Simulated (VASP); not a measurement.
# Ni (Im-3m) in VASP: single point with PBEsol

Aim: the single point of Ni with PBEsol.

Program: VASP 6.6.1. These are calculated values, not measurements. Logs are shortened: lines on timing, memory, paths and dates and some standing lists are left out, and cuts for length are marked.

### 1 The cell of the first run

It takes space group Im-3m (No. 229, cubic). Conventional cell: a = 2.767 Å, b = 2.767 Å, c = 2.767 Å, α = 90.00°, β = 90.00°, γ = 90.00°. Ni (site symmetry m-3m) has 14 Ni at 2.40 to 2.77 Å within 3.2 Å.

This isn't the form of Ni at room conditions, which is fcc.

### 2 Single point, PBEsol

Input file INCAR:

```
SYSTEM = Ni
ALGO     = Normal         ! electronic algorithm
EDIFF    = 1E-6           ! SCF threshold, eV
ENCUT    = 590            ! plane-wave cutoff, eV
GGA      = PS             ! functional
GGA_COMPAT= .FALSE.      
ISIF     = 2              ! what is computed and relaxed
ISMEAR   = -1             ! smearing method
LASPH    = .TRUE.         ! aspherical terms in the spheres
LCHARG   = .FALSE.        ! write CHGCAR
LREAL    = .FALSE.        ! projectors in reciprocal space
LWAVE    = .FALSE.        ! write WAVECAR
NBANDS   = 25             ! bands
NELM     = 120            ! most SCF steps
PREC     = Accurate       ! precision mode
SIGMA    = 0.1            ! smearing width, eV
```

Input file KPOINTS:

```
k-points
0
G
  17 17 17
  0 0 0
```

Input file POSCAR:

```
Ni
1.0
   -2.7674310000      2.7674310000      2.7674310000
    1.3837150000     -1.3837150000      1.3837150000
    1.3837150000      1.3837150000     -1.3837150000
Ni
2
Direct
    0.0000000000      0.0000000000      0.0000000000
    0.5000000000      0.0000000000      0.0000000000
```

Potentials or basis: VASP PAW PBE potentials, release 64 (Ni_sv_GW).

Started as:

```bash
> cat potpaw_PBE.64/Ni_sv_GW/POTCAR > POTCAR
> mpirun -np 1 vasp_std > vasp.out
```

OUTCAR:

```text
SYSTEM = Ni
   EDIFF = 1E-6
   ENCUT = 590
   GGA = PS
   ISIF = 2
   ISMEAR = -1
   LASPH = .TRUE.
   LREAL = .FALSE.
   NELM = 120
   PREC = Accurate

 ion  position               nearest neighbor table
   1  0.000  0.000  0.000-   2 2.40   2 2.40   2 2.40   2 2.40
   2  0.500  0.000  0.000-   1 2.40   1 2.40   1 2.40   1 2.40

  LATTYP: Found a base centered orthorhombic cell.
 ALAT       =     2.7674300000
 B/A-ratio  =     1.4142135624
 C/A-ratio  =     1.4142140734

  Lattice vectors:

 A1 = (   1.3837150000,  -1.3837150000,   1.3837150000)
 A2 = (   1.3837150000,   1.3837150000,  -1.3837150000)
 A3 = (  -0.0000010000,   2.7674310000,   2.7674310000)

Analysis of symmetry for initial positions (statically):
=====================================================================
 Subroutine PRICEL returns following result:

  LATTYP: Found a body centered cubic cell.
 ALAT       =     2.7674300000

  Lattice vectors:

 A1 = (  -1.3837155000,   1.3837155000,   1.3837155000)
 A2 = (   1.3837150000,  -1.3837150000,   1.3837150000)
 A3 = (   1.3837150000,   1.3837150000,  -1.3837150000)

   2 primitive cells build up your supercell.

 Routine SETGRP: Setting up the symmetry group for a
 base centered orthorhombic supercell.

 Subroutine GETGRP returns: Found  8 space group operations
 (whereof  8 operations were pure point group operations)
 out of a pool of  8 trial point group operations.

The static configuration has the point symmetry D_2h.

Analysis of symmetry for dynamics (positions and initial velocities):
=====================================================================
 Subroutine PRICEL returns following result:

  LATTYP: Found a body centered cubic cell.
 ALAT       =     2.7674300000

  Lattice vectors:

 A1 = (  -1.3837155000,   1.3837155000,   1.3837155000)
 A2 = (   1.3837150000,  -1.3837150000,   1.3837150000)
 A3 = (   1.3837150000,   1.3837150000,  -1.3837150000)

   2 primitive cells build up your supercell.

 Routine SETGRP: Setting up the symmetry group for a
 base centered orthorhombic supercell.

 Subroutine GETGRP returns: Found  8 space group operations
 (whereof  8 operations were pure point group operations)
 out of a pool of  8 trial point group operations.
[... 89 lines left out ...]
 SYSTEM =  Ni
   PREC   = accura    normal or accurate (medium, high low for compatibility)
   ISTART =      0    job   : 0-new  1-cont  2-samecut
   ICHARG =      2    charge: 1-file 2-atom 10-const
   ISPIN  =      1    spin polarized calculation?
   LNONCOLLINEAR =      F non collinear calculations
   LSORBIT =      F    spin-orbit coupling
   LASPH  =      T    aspherical Exc in radial PAW
   ENCUT  =  590.0 eV  43.36 Ry    6.59 a.u.   9.49  4.75  4.75*2*pi/ulx,y,z
   NELM   =    120;   NELMIN=  2; NELMDL= -5     # of ELM steps
   EDIFF  = 0.1E-05   stopping-criterion for ELM
   LREAL  =      F    real-space projection
   EDIFFG = 0.1E-04   stopping-criterion for IOM
   NSW    =      0    number of steps for IOM
   IBRION =     -1    ionic relax: 0-MD 1-quasi-New 2-CG
   NFREE  =      0    steps in history (QN), initial steepest desc. (CG)
   ISIF   =      2    stress and relaxation
   ISYM   =      2    0-nonsym 1-usesym 2-fastsym
   POTIM  = 0.5000    time-step for ionic-motion
   TEBEG  =    0.0;   TEEND  =   0.0 temperature during run
   PSTRESS=    0.0 pullay stress
   NELECT =      36.0000    total number of electrons
   NUPDOWN=      -1.0000    fix difference up-down
   EMIN   =  10.00;   EMAX   =-10.00  energy-range for DOS
   EFERMI =   0.00;   METHOD = LEGACY
   ISMEAR =    -1;   SIGMA  =   0.10  broadening in eV -4-tet -1-fermi 0-gaus
   EFERMI_NEDOS =   21; number of points for ismear=-14 and -15
   IALGO  =     38    algorithm
   IMIX   =      4    mixing-type and parameters
     AMIX     =   0.40;   BMIX     =  1.00
     AMIX_MAG =   1.60;   BMIX_MAG =  1.00
  volume/ion in A,a.u.               =      10.60        71.51
  Fermi-wavevector in a.u.,A,eV,Ry     =   1.953285  3.691174 51.910616  3.815323
  Thomas-Fermi vector in A             =   2.980140
   LORBIT       =      0    0 simple, 1 ext, 2 COOP (PROOUT), +10 PAW based schemes
   GGA     = PS    functional components
   LHFCALC =     F    Hartree Fock is set to
   AEXX    =    0.0000 exact exchange contribution
   IVDW    =     0    specifies the selected vdW correction
   LEPSILON=     F    determine dielectric tensor
   LRPA    =     F    only Hartree local field effects (RPA)
 non-spin polarized calculation
  energy-cutoff  :      590.00
  volume of cell :       21.19
 maximum number of plane-waves:       713
 NGX is ok and might be reduce to    40
   NGX = 19   NGY =  9   NGZ =  9

 number of electron      35.9999968 magnetization

 Free energy of the ion-electron system (eV)
  ---------------------------------------------------
  ext. energy  EPLUGINS =         0.00000000
  ---------------------------------------------------
  free energy    TOTEN  =       -13.97550184 eV

  energy without entropy =      -13.84136673  energy(sigma->0) =      -13.90843428

 E-fermi :   7.8137     XC(G=0): -14.2428

 val. band max:        7.8131645881   @ k =   0.2353  -0.1176   0.1176
 cond. band min:       7.8157316202   @ k =   0.0588   0.3529   0.0000
 fundamental gap:      0.0025670321
 Fermi energy:         7.8136763164

 k-point     1 :       0.0000    0.0000    0.0000
  band No.  band energies     occupation
      1     -94.9080      2.00000
      2     -94.8629      2.00000
      3     -55.5593      2.00000
      4     -55.3944      2.00000
      5     -55.3084      2.00000
      6     -55.3077      2.00000
[... 661 lines left out ...]
     24      27.5681      0.00000
     25      29.7561      0.00000

 [... further k-points ...]

------------------------ aborting loop because EDIFF is reached ----------------------------------------

  FORCE on cell =-STRESS in cart. coord.  units (eV):
  Direction    XX          YY          ZZ          XY          YZ          ZX
  --------------------------------------------------------------------------------------
  -------------------------------------------------------------------------------------
  Total       -1.0097221     -1.0086717     -1.0086717      0.0000002     -0.0018052      0.0000002
  in kB      -76.3277291    -76.2483248    -76.2483248      0.0000138     -0.1364582      0.0000138
  external PRESSURE =     -76.2747929 kB  Pullay stress =       0.0000000 kB

 VOLUME and BASIS-vectors are now :
 -----------------------------------------------------------------------------
  energy-cutoff  :      590.00
  volume of cell :       21.19
      direct lattice vectors                 reciprocal lattice vectors
    -2.767431000  2.767431000  2.767431000     0.000000000  0.180672978  0.180672978
     1.383715000 -1.383715000  1.383715000     0.361346086  0.000000000  0.361346086
     1.383715000  1.383715000 -1.383715000     0.361346086  0.361346086  0.000000000

 POSITION                                       TOTAL-FORCE (eV/Angst)
 -----------------------------------------------------------------------------------
      0.00000      0.00000      0.00000        -0.000000      0.000000      0.000000
     -1.38372      1.38372      1.38372         0.000000     -0.000000     -0.000000
 -----------------------------------------------------------------------------------
    total drift:                               -0.000000     -0.000000      0.000000

  FREE ENERGIE OF THE ION-ELECTRON SYSTEM (eV)
  ---------------------------------------------------
  free  energy   TOTEN  =       -13.9755018376 eV

  energy  without entropy=      -13.8413667288  energy(sigma->0) =      -13.90843428
```

stdout:

```text
POSCAR found type information on POSCAR Ni
 POSCAR found :  1 types and       2 ions
 scaLAPACK will be used
 -----------------------------------------------------------------------------
|                                                                             |
|                                                                             |
|     You enforced a specific xc type in the INCAR file but a different       |
|     I HOPE YOU KNOW WHAT YOU ARE DOING!                                     |
|                                                                             |
 -----------------------------------------------------------------------------

 LDA part: xc-table for (Slater+PW92), standard interpolation
 POSCAR, INCAR and KPOINTS ok, starting setup
 FFT: planning ... GRIDC
 FFT: planning ... GRID_SOFT
 FFT: planning ... GRID
 WAVECAR not read
 entering main loop
```

Run time: 3.1 min. Hardware: 1 thread of Intel Xeon 6975P-C (Granite Rapids), shared host; peak memory 0.53 GiB.

Results:

- Free energy: -13.9755 eV
- Pressure: -7.6 GPa
- Band gap on the k mesh: zero (bands 18 and 19 overlap by 0.92 eV)

Levels at points of the mesh, in eV from the Fermi level:
| k point | band 14 | band 15 | band 16 | band 17 | band 18 | band 19 | band 20 | band 21 | band 22 | band 23 |
| --- | --- | --- | --- | --- | --- | --- | --- | --- | --- | --- |
| (0.00, 0.00, 0.00) | -2.00 | -0.64 | -0.58 | -0.58 | -0.41 | 0.16 | 0.41 | 6.85 | 19.19 | 20.37 |

Caveat: the cell stands under tension; the PAW data sets were made with another functional, which shifts forces and pressure a little; the run has no spin polarisation. Spin polarisation is off, so any magnetic state and its effect on volume and gap are missing.
